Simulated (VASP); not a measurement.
# Mg3CdSe4 (Pm-3m) in VASP: further runs

The runs below take Mg3CdSe4 through single point, relaxation of cell and atoms, with PBE.

All numbers are computed with VASP 6.6.1; they aren't measurements. Logs are shortened: lines on timing, memory, paths and dates and some standing lists are left out, and cuts for length are marked.

## 1. The cell of the first run

Symmetry: Pm-3m, No. 221, cubic system. Conventional cell: a = 5.600 Å, b = 5.600 Å, c = 5.600 Å, α = 90.00°, β = 90.00°, γ = 90.00°. Within 3.7 Å of Mg (site symmetry 4/mmm) lie 6 Se at 2.80 Å. Cd (site symmetry m-3m) has 6 Se at 2.80 Å within 3.7 Å. Se (site symmetry m-3m) has 6 Mg at 2.80 Å within 3.7 Å. Within 3.7 Å of Se (site symmetry 4/mmm) lie 4 Mg at 2.80 Å and 2 Cd at 2.80 Å.

The cell was generated, and may not be a known phase.

## 2. Single point, PBE

The input, INCAR:

```
PREC = Accurate
ENCUT = 600
EDIFF = 1E-6
ISMEAR = 0
SIGMA = 0.15
LREAL = F
LASPH = T
NELM = 120
ALGO = Normal
ISIF = 2
LWAVE = F
LCHARG = T
GGA = PE
LELF = T
LVHAR = T
NBANDS = 31
GGA_COMPAT = F
```

The input, KPOINTS:

```
regular mesh
0
Gamma
  2 2 2
```

The input, POSCAR:

```
Mg3CdSe4
1.0
    5.5996652511      0.0000000000      0.0000000000
    0.0000000000      5.5996652511      0.0000000000
    0.0000000000      0.0000000000      5.5996652511
Mg Cd Se
3 1 4
Direct
    0.0000000000      0.0000000000      0.5000000000
    0.0000000000      0.5000000000      0.0000000000
    0.5000000000      0.0000000000      0.0000000000
    0.5000000000      0.5000000000      0.5000000000
    0.0000000000      0.0000000000      0.0000000000
    0.5000000000      0.5000000000      0.0000000000
    0.5000000000      0.0000000000      0.5000000000
    0.0000000000      0.5000000000      0.5000000000
```

Potentials or basis: VASP PAW PBE potentials, release 64 (Mg, Cd, Se).

Launch:

```console
> cat potpaw_PBE.64/Mg/POTCAR potpaw_PBE.64/Cd/POTCAR potpaw_PBE.64/Se/POTCAR > POTCAR
> mpirun -np 1 vasp_std > vasp.out
```

OUTCAR:

```text
PREC = Accurate
   ENCUT = 600
   EDIFF = 1E-6
   ISMEAR = 0
   LREAL = F
   LASPH = T
   NELM = 120
   ISIF = 2
   GGA = PE

 ion  position               nearest neighbor table
   1  0.000  0.000  0.500-   5 2.80   7 2.80   8 2.80   5 2.80   8 2.80   7 2.80
   2  0.000  0.500  0.000-   5 2.80   6 2.80   8 2.80   8 2.80   5 2.80   6 2.80
   3  0.500  0.000  0.000-   5 2.80   6 2.80   7 2.80   7 2.80   6 2.80   5 2.80
   4  0.500  0.500  0.500-   6 2.80   7 2.80   8 2.80   6 2.80   7 2.80   8 2.80
   5  0.000  0.000  0.000-   1 2.80   2 2.80   3 2.80   1 2.80   2 2.80   3 2.80
   6  0.500  0.500  0.000-   2 2.80   3 2.80   4 2.80   4 2.80   3 2.80   2 2.80
   7  0.500  0.000  0.500-   1 2.80   3 2.80   4 2.80   3 2.80   4 2.80   1 2.80
   8  0.000  0.500  0.500-   1 2.80   2 2.80   4 2.80   2 2.80   1 2.80   4 2.80

  LATTYP: Found a simple cubic cell.
 ALAT       =     5.5996652511

  Lattice vectors:

 A1 = (   5.5996652511,   0.0000000000,   0.0000000000)
 A2 = (   0.0000000000,   5.5996652511,   0.0000000000)
 A3 = (   0.0000000000,   0.0000000000,   5.5996652511)

Analysis of symmetry for initial positions (statically):
=====================================================================
 Subroutine PRICEL returns:
 Original cell was already a primitive cell.

 Routine SETGRP: Setting up the symmetry group for a
 simple cubic supercell.

 Subroutine GETGRP returns: Found 48 space group operations
 (whereof 48 operations were pure point group operations)
 out of a pool of 48 trial point group operations.

The static configuration has the point symmetry O_h .

Analysis of symmetry for dynamics (positions and initial velocities):
=====================================================================
 Subroutine PRICEL returns:
 Original cell was already a primitive cell.

 Routine SETGRP: Setting up the symmetry group for a
 simple cubic supercell.

 Subroutine GETGRP returns: Found 48 space group operations
 (whereof 48 operations were pure point group operations)
 out of a pool of 48 trial point group operations.

The dynamic configuration has the point symmetry O_h .

 Subroutine INISYM returns: Found 48 space group operations
 (whereof 48 operations are pure point group operations),
 and found     1 'primitive' translations

----------------------------------------------------------------------------------------

                                     Primitive cell

  volume of cell :     175.5845

  direct lattice vectors                    reciprocal lattice vectors
     5.599665251  0.000000000  0.000000000     0.178582104  0.000000000  0.000000000
     0.000000000  5.599665251  0.000000000     0.000000000  0.178582104  0.000000000
     0.000000000  0.000000000  5.599665251     0.000000000  0.000000000  0.178582104

  length of vectors
     5.599665251  5.599665251  5.599665251     0.178582104  0.178582104  0.178582104

  position of ions in fractional coordinates (direct lattice)
     0.000000000  0.000000000  0.500000000
     0.000000000  0.500000000  0.000000000
     0.500000000  0.000000000  0.000000000
     0.500000000  0.500000000  0.500000000
     0.000000000  0.000000000  0.000000000
     0.500000000  0.500000000  0.000000000
     0.500000000  0.000000000  0.500000000
     0.000000000  0.500000000  0.500000000

  ion indices of the primitive-cell ions
   primitive index   ion index
                 1           1
                 2           2
                 3           3
                 4           4
                 5           5
                 6           6
                 7           7
                 8           8

----------------------------------------------------------------------------------------

 KPOINTS: regular mesh

Automatic generation of k-mesh.
 Grid dimensions read from file:
 generate k-points for:    2    2    2

 Generating k-lattice:

  Cartesian coordinates                     Fractional coordinates (reciprocal lattice)
     0.089291052  0.000000000  0.000000000     0.500000000  0.000000000  0.000000000
     0.000000000  0.089291052  0.000000000     0.000000000  0.500000000  0.000000000
     0.000000000  0.000000000  0.089291052     0.000000000  0.000000000  0.500000000

  Length of vectors
     0.089291052  0.089291052  0.089291052

  Shift w.r.t. Gamma in fractional coordinates (k-lattice)
     0.000000000  0.000000000  0.000000000

 Subroutine IBZKPT returns following result:
 ===========================================

 Found      4 irreducible k-points:

 Following reciprocal coordinates:
            Coordinates               Weight
  0.000000  0.000000  0.000000      1.000000
  0.500000  0.000000  0.000000      3.000000
  0.500000  0.500000  0.000000      3.000000
  0.500000  0.500000  0.500000      1.000000
   k-points           NKPTS =      4   k-points in BZ     NKDIM =      4   number of bands    NBANDS=     31
   number of dos      NEDOS =    301   number of ions     NIONS =      8
   total plane-waves  NPLWV = 110592
   dimension x,y,z NGX =    48 NGY =   48 NGZ =   48
   dimension x,y,z NGXF=    96 NGYF=   96 NGZF=   96
   ions per type =               3   1   4
   NGX,Y,Z   is equivalent  to a cutoff of  14.25, 14.25, 14.25 a.u.
   NGXF,Y,Z  is equivalent  to a cutoff of  28.50, 28.50, 28.50 a.u.
 SYSTEM =  unknown system
   PREC   = accura    normal or accurate (medium, high low for compatibility)
   ISTART =      0    job   : 0-new  1-cont  2-samecut
   ICHARG =      2    charge: 1-file 2-atom 10-const
   ISPIN  =      1    spin polarized calculation?
   LNONCOLLINEAR =      F non collinear calculations
   LSORBIT =      F    spin-orbit coupling
   LASPH  =      T    aspherical Exc in radial PAW
   ENCUT  =  600.0 eV  44.10 Ry    6.64 a.u.  11.18 11.18 11.18*2*pi/ulx,y,z
   NELM   =    120;   NELMIN=  2; NELMDL= -5     # of ELM steps
   EDIFF  = 0.1E-05   stopping-criterion for ELM
   LREAL  =      F    real-space projection
   EDIFFG = 0.1E-04   stopping-criterion for IOM
   NSW    =      0    number of steps for IOM
   IBRION =     -1    ionic relax: 0-MD 1-quasi-New 2-CG
   NFREE  =      0    steps in history (QN), initial steepest desc. (CG)
   ISIF   =      2    stress and relaxation
   ISYM   =      2    0-nonsym 1-usesym 2-fastsym
   POTIM  = 0.5000    time-step for ionic-motion
   TEBEG  =    0.0;   TEEND  =   0.0 temperature during run
   PSTRESS=    0.0 pullay stress
   NELECT =      42.0000    total number of electrons
   NUPDOWN=      -1.0000    fix difference up-down
   EMIN   =  10.00;   EMAX   =-10.00  energy-range for DOS
   EFERMI =   0.00;   METHOD = LEGACY
   ISMEAR =     0;   SIGMA  =   0.15  broadening in eV -4-tet -1-fermi 0-gaus
   EFERMI_NEDOS =   21; number of points for ismear=-14 and -15
   IALGO  =     38    algorithm
   IMIX   =      4    mixing-type and parameters
     AMIX     =   0.40;   BMIX     =  1.00
     AMIX_MAG =   1.60;   BMIX_MAG =  1.00
  volume/ion in A,a.u.               =      21.95       148.11
  Fermi-wavevector in a.u.,A,eV,Ry     =   1.016239  1.920413 14.051304  1.032742
  Thomas-Fermi vector in A             =   2.149571
   LORBIT       =      0    0 simple, 1 ext, 2 COOP (PROOUT), +10 PAW based schemes
   GGA     = PE    functional components
   LHFCALC =     F    Hartree Fock is set to
   AEXX    =    0.0000 exact exchange contribution
   IVDW    =     0    specifies the selected vdW correction
   LEPSILON=     F    determine dielectric tensor
   LRPA    =     F    only Hartree local field effects (RPA)
 non-spin polarized calculation
 Gauss-broadening in eV      SIGMA  =   0.15
  energy-cutoff  :      600.00
  volume of cell :      175.58
 maximum number of plane-waves:      5904
 NGX is ok and might be reduce to    48
   NGX = 23   NGY = 23   NGZ = 23

 number of electron      42.0000003 magnetization

 Free energy of the ion-electron system (eV)
  ---------------------------------------------------
  ext. energy  EPLUGINS =         0.00000000
  ---------------------------------------------------
  free energy    TOTEN  =       -27.28379487 eV

  energy without entropy =      -27.24644456  energy(sigma->0) =      -27.26511971

 E-fermi :   3.0793     XC(G=0):  -9.4600

 val. band max:        3.0153348533   @ k =   0.5000   0.5000   0.5000
 cond. band min:       4.1890955466   @ k =   0.0000   0.0000   0.0000
 fundamental gap:      1.1737606933
 Fermi energy:         3.0792674912

 k-point     1 :       0.0000    0.0000    0.0000
  band No.  band energies     occupation
      1     -10.0595      2.00000
      2      -9.0053      2.00000
      3      -9.0053      2.00000
      4      -8.7875      2.00000
      5      -4.7397      2.00000
      6      -4.7397      2.00000
      7      -4.7397      2.00000
      8      -4.4661      2.00000
      9      -4.4661      2.00000
     10      -1.3465      2.00000
     11      -1.3465      2.00000
     12      -1.3465      2.00000
     13       0.8817      2.00000
     14       0.8817      2.00000
     15       0.8817      2.00000
     16       0.9162      2.00000
     17       0.9162      2.00000
     18       0.9162      2.00000
     19       2.5008      2.00000
     20       2.5008      2.00000
     21       2.5008      2.00000
     22       2.8871      1.92992
     23       4.1891      0.00000
     24       4.1891      0.00000
     25       4.5491      0.00000
     26       7.0850      0.00000
     27       7.0850      0.00000
     28       7.0850      0.00000
     29      10.4341      0.00000
     30      10.4341      0.00000
     31      10.4341      0.00000

 k-point     2 :       0.5000    0.0000    0.0000
  band No.  band energies     occupation
      1      -9.5702      2.00000
      2      -9.4503      2.00000
      3      -8.9806      2.00000
      4      -8.7622      2.00000
      5      -4.9784      2.00000
      6      -4.7708      2.00000
      7      -4.7708      2.00000
      8      -4.7390      2.00000
      9      -4.4626      2.00000
     10      -0.5077      2.00000
     11      -0.5077      2.00000
     12      -0.3462      2.00000
     13      -0.3462      2.00000
     14      -0.0472      2.00000
     15      -0.0030      2.00000
     16       0.0961      2.00000
     17       0.1912      2.00000
     18       1.5465      2.00000
     19       1.5465      2.00000
     20       1.6772      2.00000
     21       1.6772      2.00000
     22       5.9524      0.00000
     23       6.2851      0.00000
     24       6.6382      0.00000
     25       6.7420      0.00000
     26       7.8051      0.00000
     27       8.5735      0.00000
     28       9.1757      0.00000
     29       9.2178      0.00000
     30       9.4555      0.00000
     31       9.4960      0.00000

 k-point     3 :       0.5000    0.5000    0.0000
  band No.  band energies     occupation
      1      -9.2608      2.00000
      2      -9.1389      2.00000
      3      -9.1389      2.00000
      4      -9.0611      2.00000
      5      -5.0757      2.00000
      6      -4.8116      2.00000
      7      -4.8055      2.00000
      8      -4.7686      2.00000
      9      -4.7686      2.00000
     10      -1.3369      2.00000
     11      -1.0426      2.00000
     12      -1.0426      2.00000
     13      -0.8403      2.00000
     14       0.2653      2.00000
     15       0.3944      2.00000
     16       0.5205      2.00000
     17       0.5205      2.00000
     18       1.9771      2.00000
     19       1.9910      2.00000
     20       1.9910      2.00000
     21       2.9644      1.72114
     22       6.9515      0.00000
     23       7.1704      0.00000
     24       7.1704      0.00000
     25       7.2605      0.00000
     26       8.5050      0.00000
     27       8.7748      0.00000
     28       8.7748      0.00000
     29       8.8186      0.00000
     30       9.3518      0.00000
     31       9.3677      0.00000

 k-point     4 :       0.5000    0.5000    0.5000
  band No.  band energies     occupation
      1      -9.0974      2.00000
      2      -9.0974      2.00000
      3      -9.0974      2.00000
      4      -9.0180      2.00000
      5      -5.0749      2.00000
      6      -5.0749      2.00000
      7      -4.8204      2.00000
      8      -4.8204      2.00000
      9      -4.8204      2.00000
     10      -2.6333      2.00000
     11      -1.8331      2.00000
     12      -1.8331      2.00000
     13      -1.8331      2.00000
     14       2.0196      2.00000
     15       2.0196      2.00000
     16       2.0196      2.00000
     17       2.1233      2.00000
     18       2.1233      2.00000
     19       2.1233      2.00000
     20       3.0153      1.45333
     21       3.0153      1.45333
     22       6.2166      0.00000
     23       6.2166      0.00000
     24       6.2166      0.00000
     25       6.2676      0.00000
     26       8.4561      0.00000
     27       8.4569      0.00000
     28       8.4745      0.00000
     29       8.5091      0.00000
     30       8.5109      0.00000
     31       8.5163      0.00000

------------------------ aborting loop because EDIFF is reached ----------------------------------------

  FORCE on cell =-STRESS in cart. coord.  units (eV):
  Direction    XX          YY          ZZ          XY          YZ          ZX
  --------------------------------------------------------------------------------------
  -------------------------------------------------------------------------------------
  Total       -0.1363872     -0.1363872     -0.1363872      0.0000000      0.0000000     -0.0000000
  in kB       -1.2445090     -1.2445090     -1.2445090      0.0000000      0.0000000     -0.0000000
  external PRESSURE =      -1.2445090 kB  Pullay stress =       0.0000000 kB

 VOLUME and BASIS-vectors are now :
 -----------------------------------------------------------------------------
  energy-cutoff  :      600.00
  volume of cell :      175.58
      direct lattice vectors                 reciprocal lattice vectors
     5.599665251  0.000000000  0.000000000     0.178582104  0.000000000  0.000000000
     0.000000000  5.599665251  0.000000000     0.000000000  0.178582104  0.000000000
     0.000000000  0.000000000  5.599665251     0.000000000  0.000000000  0.178582104

 POSITION                                       TOTAL-FORCE (eV/Angst)
 -----------------------------------------------------------------------------------
      0.00000      0.00000      2.79983         0.000000      0.000000      0.000000
      0.00000      2.79983      0.00000         0.000000      0.000000      0.000000
      2.79983      0.00000      0.00000         0.000000      0.000000      0.000000
      2.79983      2.79983      2.79983         0.000000      0.000000      0.000000
      0.00000      0.00000      0.00000         0.000000      0.000000      0.000000
      2.79983      2.79983      0.00000         0.000000      0.000000      0.000000
      2.79983      0.00000      2.79983         0.000000      0.000000      0.000000
      0.00000      2.79983      2.79983         0.000000      0.000000      0.000000
 -----------------------------------------------------------------------------------
    total drift:                                0.000000     -0.000000     -0.000000

  FREE ENERGIE OF THE ION-ELECTRON SYSTEM (eV)
  ---------------------------------------------------
  free  energy   TOTEN  =       -27.2837948679 eV

  energy  without entropy=      -27.2464445579  energy(sigma->0) =      -27.26511971
```

Wall time 39 s (1 thread of Intel Xeon (Emerald Rapids), shared host); peak memory 0.32 GiB.

Results:

- Free energy: -27.2838 eV
- Pressure: -0.1 GPa
- Band gap on the k mesh: zero (bands 21 and 22 overlap by 0.13 eV)

Levels at points of the mesh, in eV from the Fermi level:
```csv
k point,band 17,band 18,band 19,band 20,band 21,band 22,band 23,band 24,band 25,band 26
"(0.00, 0.00, 0.00)",-2.16,-2.16,-0.58,-0.58,-0.58,-0.19,1.11,1.11,1.47,4.01
"(0.50, 0.00, 0.00)",-2.89,-1.53,-1.53,-1.40,-1.40,2.87,3.21,3.56,3.66,4.73
"(0.50, 0.50, 0.00)",-2.56,-1.10,-1.09,-1.09,-0.11,3.87,4.09,4.09,4.18,5.43
"(0.50, 0.50, 0.50)",-0.96,-0.96,-0.96,-0.06,-0.06,3.14,3.14,3.14,3.19,5.38
```

Caveat: the k points lie up to 0.56 Å⁻¹ apart; semilocal functionals underestimate gaps, and a narrow one can read as zero.

## 3. Relaxation of cell and atoms, PBE

This run uses another cell than the first one, of 22.43 Å³/atom.

The input, INCAR:

```
  PREC = Accurate
  ENCUT = 600
  EDIFF = 1E-7
  ISMEAR = 0
  SIGMA = 0.15
  LREAL = F
  LASPH = T
  NELM = 120
  ALGO = Normal
  ISIF = 3
  LWAVE = F
  LCHARG = F
  GGA = PE
  IBRION = 2
  NSW = 36
  EDIFFG = -0.08
  GGA_COMPAT = F
  NELMIN = 4
```

KPOINTS is that of step 2.

The input, POSCAR:

```
Mg3CdSe4
1.0
    5.6400000000      0.0000000000      0.0000000000
    0.0000000000      5.6400000000      0.0000000000
    0.0000000000      0.0000000000      5.6400000000
Mg Cd Se
3 1 4
Direct
    0.5000000000      0.0000000000      0.5000000000
    0.5000000000      0.5000000000      0.0000000000
    0.0000000000      0.5000000000      0.5000000000
    0.0000000000      0.0000000000      0.0000000000
    0.5000000000      0.0000000000      0.0000000000
    0.5000000000      0.5000000000      0.5000000000
    0.0000000000      0.5000000000      0.0000000000
    0.0000000000      0.0000000000      0.5000000000
```

Potentials or basis: VASP PAW PBE potentials, release 64 (Mg, Cd, Se).

Launch:

```console
> cat potpaw_PBE.64/Mg/POTCAR potpaw_PBE.64/Cd/POTCAR potpaw_PBE.64/Se/POTCAR > POTCAR
> mpirun -np 1 vasp_std > vasp.out
```

Wall time 68 s (1 thread of Intel Xeon (Emerald Rapids), shared host); peak memory 0.34 GiB.

The run converged. Its results:

| Item | Value |
| --- | --- |
| Free energy | -27.2839 eV |
| Relaxed volume | 21.82 Å³/atom |
| Relaxed cell | a = 5.588 Å, b = 5.588 Å, c = 5.588 Å, α = 90.00°, β = 90.00°, γ = 90.00° |
| Space group after relaxing (to 0.1 Å) | Pm-3m (No. 221) |
| Energy gained by relaxing | 2.2 meV/atom |
| Ionic steps | 2 |
| Pressure after relaxing | 0.2 GPa |
| Band gap on the k mesh | zero (bands 21 and 22 overlap by 0.13 eV) |

The path:
| step | energy change (eV) | largest force (eV/Å) | pressure (GPa) | volume (Å³) |
| --- | --- | --- | --- | --- |
| 1 | 0.0000 | 0.0000 | -1.35 | 179.41 |
| 2 | -0.0176 | 0.0000 | 0.24 | 174.53 |

Final structure:
```
Mg Cd Se
1.0
     5.58841    0.00000    0.00000
     0.00000    5.58841    0.00000
     0.00000    0.00000    5.58841
Mg Cd Se
3 1 4
Direct
  0.50000 0.00000 0.50000
  0.50000 0.50000 0.00000
  0.00000 0.50000 0.50000
  0.00000 0.00000 0.00000
  0.50000 0.00000 0.00000
  0.50000 0.50000 0.50000
  0.00000 0.50000 0.00000
  0.00000 0.00000 0.50000
```

Levels at points of the mesh, in eV from the Fermi level:
```csv
k point,band 18,band 19,band 20,band 21,band 22,band 23,band 24,band 25
"(0.00, 0.00, 0.00)",-2.18,-0.59,-0.59,-0.59,-0.19,1.11,1.11,1.50
"(0.50, 0.00, 0.00)",-1.55,-1.55,-1.42,-1.42,2.89,3.22,3.58,3.68
"(0.50, 0.50, 0.00)",-1.12,-1.10,-1.10,-0.12,3.88,4.09,4.09,4.18
"(0.50, 0.50, 0.50)",-0.97,-0.97,-0.06,-0.06,3.14,3.14,3.14,3.19
```

Caveat: the k points lie up to 0.56 Å⁻¹ apart in the final cell; semilocal functionals underestimate gaps, and a narrow one can read as zero.

[end of part 1 of 2]

The gap in the log of VASP goes by the Fermi energy; the results here count the filled bands.